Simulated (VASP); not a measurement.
**GaS: single point with LDA**

The system is GaS.

```
CELL_PARAMETERS angstrom
3.58500 0.00000 0.00000
-1.79250 3.10470 0.00000
0.00000 0.00000 15.50000
ATOMIC_POSITIONS crystal
Ga 0.66667 0.33333 0.83000
Ga 0.33333 0.66667 0.33000
Ga 0.66667 0.33333 0.67000
Ga 0.33333 0.66667 0.17000
S 0.66667 0.33333 0.40000
S 0.33333 0.66667 0.90000
S 0.66667 0.33333 0.10000
S 0.33333 0.66667 0.60000
```

```json
{
 "Program": "VASP 6.6.1",
 "Task": "single point",
 "Functional": "LDA",
 "Potentials or basis": "VASP PAW LDA potentials, release 64 (Ga_d, S)",
 "Cutoff": "400 eV",
 "k mesh": "8 × 8 × 2",
 "Occupations": "gaussian, width 0.03 eV",
 "Spin": "no spin polarisation"
}
```

The pressure is -3.1 GPa. The largest force is 0.244 eV/Å. The band gap on the k mesh is 1.43 eV.

Forces in eV/Å, atoms in the order of the input:
```
Ga   0.000  0.000 -0.169
Ga   0.000  0.000 -0.169
Ga   0.000  0.000  0.169
Ga   0.000  0.000  0.169
S    0.000  0.000 -0.244
S    0.000  0.000 -0.244
S    0.000  0.000  0.244
S    0.000  0.000  0.244
```

Stress tensor (GPa, compression positive):
```
-2.88  0.00  0.00
 0.00 -2.88  0.00
 0.00  0.00 -3.44
```

Levels at points of the mesh, in eV from the valence-band top:
```
           k point  band 34  band 35  band 36  band 37  band 38  band 39  band 40  band 41  band 42  band 43
(0.00, 0.00, 0.00)    -1.52    -1.52    -1.43    -1.43     0.00     1.43     2.18     2.65     2.86     4.53
(0.50, 0.00, 0.00)    -2.78    -2.60    -2.39    -2.26    -1.67     1.44     1.48     1.94     2.21     3.74
(0.00, 0.00, 0.50)    -1.46    -1.46    -1.46    -0.78    -0.78     1.91     1.91     2.73     2.73     4.59
(0.50, 0.00, 0.50)    -2.66    -2.61    -2.61    -1.96    -1.96     1.64     1.64     1.88     1.88     3.68
```

Wall time 63 s on 1 thread of AMD EPYC 9R45 96-Core Processor (Zen 5), with other jobs on the host, peak memory 0.2 GiB.

Caveat: the cell stands under tension. Expect the measured gap to be larger: semilocal functionals such as LDA lack the derivative discontinuity.
